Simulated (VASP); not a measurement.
# Sc3Ti4O (Pm-3m) in VASP: relaxation of cell and atoms with PBE

Aim: the relaxation of cell and atoms of Sc3Ti4O with PBE.

All numbers are computed with VASP 6.6.1; they aren't measurements. Logs are shortened: lines on timing, memory, paths and dates and some standing lists are left out, and cuts for length are marked.

### Step 1. The cell of the first run

Symmetry: Pm-3m, No. 221, cubic system. The conventional cell has a = 5.021 Å, b = 5.021 Å, c = 5.021 Å, α = 90.00°, β = 90.00°, γ = 90.00°. Sc (site symmetry 4/mmm) has 6 Ti at 2.51 Å within 3.3 Å. Within 3.3 Å of Ti (site symmetry m-3m) lie 6 Sc at 2.51 Å. Ti (site symmetry 4/mmm) has 4 Sc at 2.51 Å and 2 O at 2.51 Å within 3.3 Å. O (site symmetry m-3m) has 6 Ti at 2.51 Å within 3.3 Å.

The cell was generated, and may not be a known phase.

### Step 2. Relaxation of cell and atoms, PBE, collinear spin

File INCAR:

```
SYSTEM = Sc3Ti4O
PREC = Accurate ; ENCUT = 600
EDIFF = 1E-7 ; ISMEAR = 0
SIGMA = 0.2 ; LREAL = .False.
LASPH = .True. ; NELM = 200
ALGO = Normal ; ISIF = 3
LWAVE = .False. ; LCHARG = .False.
ISPIN = 2 ; MAGMOM = 0 0 0 1 1 1 1 0
LORBIT = 11 ; LMAXMIX = 4
GGA = PE ; IBRION = 2
NSW = 36 ; EDIFFG = -0.08
GGA_COMPAT = .False. ; NELMIN = 4
```

File KPOINTS:

```
Automatic mesh
0
Gamma
  3 3 3
  0 0 0
```

File POSCAR:

```
Sc3Ti4O
1.0
    5.0214352400      0.0000000000      0.0000000000
    0.0000000000      5.0214352400      0.0000000000
    0.0000000000      0.0000000000      5.0214352400
Sc Ti O
3 4 1
Direct
    0.0000000000      0.0000000000      0.5000000000
    0.0000000000      0.5000000000      0.0000000000
    0.5000000000      0.0000000000      0.0000000000
    0.0000000000      0.0000000000      0.0000000000
    0.5000000000      0.5000000000      0.0000000000
    0.5000000000      0.0000000000      0.5000000000
    0.0000000000      0.5000000000      0.5000000000
    0.5000000000      0.5000000000      0.5000000000
```

Potentials or basis: VASP PAW PBE potentials, release 64 (Sc_sv, Ti_sv, O).

On the command line:

```sh
$ cat potpaw_PBE.64/Sc_sv/POTCAR potpaw_PBE.64/Ti_sv/POTCAR potpaw_PBE.64/O/POTCAR > POTCAR
$ mpirun -np 1 vasp_std > vasp.out
```

OUTCAR:

```text
SYSTEM = Sc3Ti4O
   PREC = Accurate
   ENCUT = 600
   EDIFF = 1E-7
   ISMEAR = 0
   LREAL = .False.
   LASPH = .True.
   NELM = 200
   ISIF = 3
   ISPIN = 2
   LORBIT = 11
   GGA = PE
   IBRION = 2
   NSW = 36
   EDIFFG = -0.08
   NELMIN = 4

 ion  position               nearest neighbor table
   1  0.000  0.000  0.500-   4 2.51   6 2.51   7 2.51   4 2.51   7 2.51   6 2.51
   2  0.000  0.500  0.000-   4 2.51   5 2.51   7 2.51   7 2.51   4 2.51   5 2.51
   3  0.500  0.000  0.000-   4 2.51   5 2.51   6 2.51   6 2.51   5 2.51   4 2.51
   4  0.000  0.000  0.000-   1 2.51   2 2.51   3 2.51   1 2.51   2 2.51   3 2.51
   5  0.500  0.500  0.000-   2 2.51   3 2.51   3 2.51   2 2.51
   6  0.500  0.000  0.500-   1 2.51   3 2.51   3 2.51   1 2.51
   7  0.000  0.500  0.500-   1 2.51   2 2.51   2 2.51   1 2.51
   8  0.500  0.500  0.500-

  LATTYP: Found a simple cubic cell.
 ALAT       =     5.0214352400

  Lattice vectors:

 A1 = (   5.0214352400,   0.0000000000,   0.0000000000)
 A2 = (   0.0000000000,   5.0214352400,   0.0000000000)
 A3 = (   0.0000000000,   0.0000000000,   5.0214352400)

Analysis of symmetry for initial positions (statically):
=====================================================================
 Subroutine PRICEL returns:
 Original cell was already a primitive cell.

 Routine SETGRP: Setting up the symmetry group for a
 simple cubic supercell.

 Subroutine GETGRP returns: Found 48 space group operations
 (whereof 48 operations were pure point group operations)
 out of a pool of 48 trial point group operations.

The static configuration has the point symmetry O_h .

Analysis of symmetry for dynamics (positions and initial velocities):
=====================================================================
 Subroutine PRICEL returns:
 Original cell was already a primitive cell.

 Routine SETGRP: Setting up the symmetry group for a
 simple cubic supercell.

 Subroutine GETGRP returns: Found 48 space group operations
 (whereof 48 operations were pure point group operations)
 out of a pool of 48 trial point group operations.

The dynamic configuration has the point symmetry O_h .

Analysis of structural, dynamic, and magnetic symmetry:
=====================================================================
 Subroutine PRICEL returns:
 Original cell was already a primitive cell.

 Routine SETGRP: Setting up the symmetry group for a
 simple cubic supercell.

 Subroutine GETGRP returns: Found 48 space group operations
 (whereof 48 operations were pure point group operations)
 out of a pool of 48 trial point group operations.

The overall configuration has the point symmetry O_h .

 Subroutine INISYM returns: Found 48 space group operations
 (whereof 48 operations are pure point group operations),
 and found     1 'primitive' translations

----------------------------------------------------------------------------------------

                                     Primitive cell

  volume of cell :     126.6145

  direct lattice vectors                    reciprocal lattice vectors
     5.021435240  0.000000000  0.000000000     0.199146250  0.000000000  0.000000000
     0.000000000  5.021435240  0.000000000     0.000000000  0.199146250  0.000000000
     0.000000000  0.000000000  5.021435240     0.000000000  0.000000000  0.199146250

  length of vectors
     5.021435240  5.021435240  5.021435240     0.199146250  0.199146250  0.199146250

  position of ions in fractional coordinates (direct lattice)
     0.000000000  0.000000000  0.500000000
     0.000000000  0.500000000  0.000000000
     0.500000000  0.000000000  0.000000000
     0.000000000  0.000000000  0.000000000
     0.500000000  0.500000000  0.000000000
     0.500000000  0.000000000  0.500000000
     0.000000000  0.500000000  0.500000000
     0.500000000  0.500000000  0.500000000

[... 114 lines left out ...]
  FORCE on cell =-STRESS in cart. coord.  units (eV):
  Direction    XX          YY          ZZ          XY          YZ          ZX
  --------------------------------------------------------------------------------------
  -------------------------------------------------------------------------------------
  Total       11.3229712     11.3229712     11.3229712      0.0000000     -0.0000000     -0.0000000
  in kB      143.2805984    143.2805984    143.2805984      0.0000000     -0.0000000     -0.0000000
  external PRESSURE =     143.2805984 kB  Pullay stress =       0.0000000 kB

 VOLUME and BASIS-vectors are now :
 -----------------------------------------------------------------------------
  energy-cutoff  :      600.00
  volume of cell :      126.61
      direct lattice vectors                 reciprocal lattice vectors
     5.021435240  0.000000000  0.000000000     0.199146250  0.000000000  0.000000000
     0.000000000  5.021435240  0.000000000     0.000000000  0.199146250  0.000000000
     0.000000000  0.000000000  5.021435240     0.000000000  0.000000000  0.199146250

 POSITION                                       TOTAL-FORCE (eV/Angst)
 -----------------------------------------------------------------------------------
      0.00000      0.00000      2.51072         0.000000      0.000000      0.000000
      0.00000      2.51072      0.00000         0.000000      0.000000      0.000000
      2.51072      0.00000      0.00000         0.000000      0.000000      0.000000
      0.00000      0.00000      0.00000         0.000000      0.000000      0.000000
      2.51072      2.51072      0.00000         0.000000      0.000000      0.000000
      2.51072      0.00000      2.51072         0.000000      0.000000      0.000000
      0.00000      2.51072      2.51072         0.000000      0.000000      0.000000
      2.51072      2.51072      2.51072         0.000000      0.000000      0.000000
 -----------------------------------------------------------------------------------
    total drift:                               -0.000000      0.000000     -0.000000

  FREE ENERGIE OF THE ION-ELECTRON SYSTEM (eV)
  ---------------------------------------------------
  free  energy   TOTEN  =       -48.7333708919 eV

  energy  without entropy=      -48.4736601727  energy(sigma->0) =      -48.60351553

--------------------------------------- Ionic step        2  -------------------------------------------

 number of electron      86.9999998 magnetization       4.3554127

 Free energy of the ion-electron system (eV)
  ---------------------------------------------------
  ext. energy  EPLUGINS =         0.00000000
  ---------------------------------------------------
  free energy    TOTEN  =       -49.83259037 eV

  energy without entropy =      -49.61538284  energy(sigma->0) =      -49.72398661

 E-fermi :   5.5013     XC(G=0): -10.5114

 val. band max:        5.4854788626   @ k =   0.3333   0.3333   0.0000
 cond. band min:       5.5024298884   @ k =   0.3333   0.0000   0.0000
 fundamental gap:      0.0169510258
 Fermi energy:         5.5012756124

 spin component 1

 k-point     1 :       0.0000    0.0000    0.0000
  band No.  band energies     occupation
      1     -51.9109      1.00000
      2     -51.9063      1.00000
      3     -51.9063      1.00000
      4     -50.9746      1.00000
      5     -43.2796      1.00000
      6     -43.2750      1.00000
[... 217 lines left out ...]
     53       6.6678      0.00000
     54       6.7383      0.00000
 Fermi energy:         5.5012756124

 spin component 2

 k-point     1 :       0.0000    0.0000    0.0000
  band No.  band energies     occupation
      1     -51.0819      1.00000
      2     -51.0534      1.00000
      3     -51.0491      1.00000
      4     -51.0491      1.00000
      5     -43.0858      1.00000
      6     -43.0811      1.00000
[... 217 lines left out ...]
     53       7.1254      0.00000
     54       7.3187      0.00000

------------------------ aborting loop because EDIFF is reached ----------------------------------------

  FORCE on cell =-STRESS in cart. coord.  units (eV):
  Direction    XX          YY          ZZ          XY          YZ          ZX
  --------------------------------------------------------------------------------------
  -------------------------------------------------------------------------------------
  Total       -0.2680980     -0.2680980     -0.2680980     -0.0000000     -0.0000000     -0.0000000
  in kB       -2.7826825     -2.7826825     -2.7826825     -0.0000000     -0.0000000     -0.0000000
  external PRESSURE =      -2.7826825 kB  Pullay stress =       0.0000000 kB

 VOLUME and BASIS-vectors are now :
 -----------------------------------------------------------------------------
  energy-cutoff  :      600.00
  volume of cell :      154.36
      direct lattice vectors                 reciprocal lattice vectors
     5.364305230  0.000000000 -0.000000000     0.186417431 -0.000000000 -0.000000000
     0.000000000  5.364305230  0.000000000    -0.000000000  0.186417431  0.000000000
     0.000000000 -0.000000000  5.364305230     0.000000000 -0.000000000  0.186417431

 POSITION                                       TOTAL-FORCE (eV/Angst)
 -----------------------------------------------------------------------------------
      0.00000     -0.00000      2.68215        -0.000000     -0.000000      0.000000
      0.00000      2.68215      0.00000        -0.000000      0.000000      0.000000
      2.68215      0.00000     -0.00000        -0.000000      0.000000      0.000000
      0.00000      0.00000      0.00000        -0.000000      0.000000      0.000000
      2.68215      2.68215     -0.00000        -0.000000      0.000000      0.000000
      2.68215      0.00000      2.68215        -0.000000     -0.000000      0.000000
      0.00000      2.68215      2.68215         0.000000     -0.000000      0.000000
      2.68215      2.68215      2.68215         0.000000     -0.000000      0.000000
 -----------------------------------------------------------------------------------
    total drift:                                0.000000      0.000000     -0.000000

  FREE ENERGIE OF THE ION-ELECTRON SYSTEM (eV)
  ---------------------------------------------------
  free  energy   TOTEN  =       -49.8325903701 eV

  energy  without entropy=      -49.6153828416  energy(sigma->0) =      -49.72398661

 reached required accuracy - stopping structural energy minimisation

 total charge

# of ion       s       p       d       tot
------------------------------------------
    1        2.314   6.125   1.310   9.748
    2        2.314   6.125   1.310   9.748
    3        2.314   6.125   1.310   9.748
    4        2.253   6.053   2.058  10.365
    5        2.204   6.016   1.981  10.202
    6        2.204   6.016   1.981  10.202
    7        2.204   6.016   1.981  10.202
    8        1.581   3.209   0.000   4.790
--------------------------------------------------
tot         17.389  45.686  11.931  75.006

 magnetization (x)

# of ion       s       p       d       tot
------------------------------------------
    1        0.019   0.030   0.240   0.289
    2        0.019   0.030   0.240   0.289
    3        0.019   0.030   0.240   0.289
    4       -0.003  -0.011  -0.108  -0.121
    5        0.023   0.013   0.900   0.935
    6        0.023   0.013   0.900   0.935
    7        0.023   0.013   0.900   0.935
    8        0.002   0.027   0.000   0.029
--------------------------------------------------
tot          0.124   0.144   3.311   3.579
```

Wall time 8.9 min (1 thread of Oxide Virtual Turin-like, shared host); peak memory 0.29 GiB.

What came out:

```
Free energy                                           : -49.8326 eV
Relaxed volume                                        : 19.30 Å³/atom
Relaxed cell                                          : a = 5.364 Å, b = 5.364 Å, c = 5.364 Å, α = 90.00°, β = 90.00°, γ = 90.00°
Space group after relaxing (to 0.1 Å)                 : Pm-3m (No. 221)
Energy gained by relaxing                             : 137.4 meV/atom
Ionic steps                                           : 2
Pressure after relaxing                               : -0.3 GPa
Net moment                                            : 4.36 μB per cell
Site moments                                          : Sc +0.29; Ti -0.12, +0.94 (each value once); O +0.03 μB
Valence electrons inside the program's atomic spheres : Sc 9.75; Ti 10.37, 10.20 (each value once); O 4.79
```

Step by step:
| step | energy change (eV) | largest force (eV/Å) | pressure (GPa) | volume (Å³) |
| --- | --- | --- | --- | --- |
| 1 | 0.0000 | 0.0000 | 14.33 | 126.61 |
| 2 | -1.0992 | 0.0000 | -0.28 | 154.36 |

Final structure:
```cif
data_structure
_symmetry_space_group_name_H-M 'P 1'
_symmetry_Int_Tables_number 1
_cell_length_a 5.3643
_cell_length_b 5.3643
_cell_length_c 5.3643
_cell_angle_alpha 90.000
_cell_angle_beta 90.000
_cell_angle_gamma 90.000
_cell_volume 154.36
loop_
_atom_site_label
_atom_site_type_symbol
_atom_site_fract_x
_atom_site_fract_y
_atom_site_fract_z
_atom_site_occupancy
Sc1 Sc 0.00000 0.00000 0.50000 1
Sc2 Sc 0.00000 0.50000 0.00000 1
Sc3 Sc 0.50000 0.00000 0.00000 1
Ti1 Ti 0.00000 0.00000 0.00000 1
Ti2 Ti 0.50000 0.50000 0.00000 1
Ti3 Ti 0.50000 0.00000 0.50000 1
Ti4 Ti 0.00000 0.50000 0.50000 1
O1 O 0.50000 0.50000 0.50000 1
```

Levels at points of the mesh, in eV from the Fermi level:
Spin up:
| k point | band 42 | band 43 | band 44 | band 45 | band 46 | band 47 | band 48 | band 49 | band 50 | band 51 |
| --- | --- | --- | --- | --- | --- | --- | --- | --- | --- | --- |
| (0.00, 0.00, 0.00) | -0.81 | -0.81 | -0.81 | -0.56 | -0.19 | -0.19 | 0.79 | 0.92 | 0.92 | 0.92 |
Spin down:
| k point | band 40 | band 41 | band 42 | band 43 | band 44 | band 45 |
| --- | --- | --- | --- | --- | --- | --- |
| (0.00, 0.00, 0.00) | -0.40 | -0.28 | -0.26 | -0.26 | -0.26 | 0.17 |

Caveat: the k points lie up to 0.39 Å⁻¹ apart in the final cell; the volume moved by over 15 % at a fixed basis, so the end points are rough.
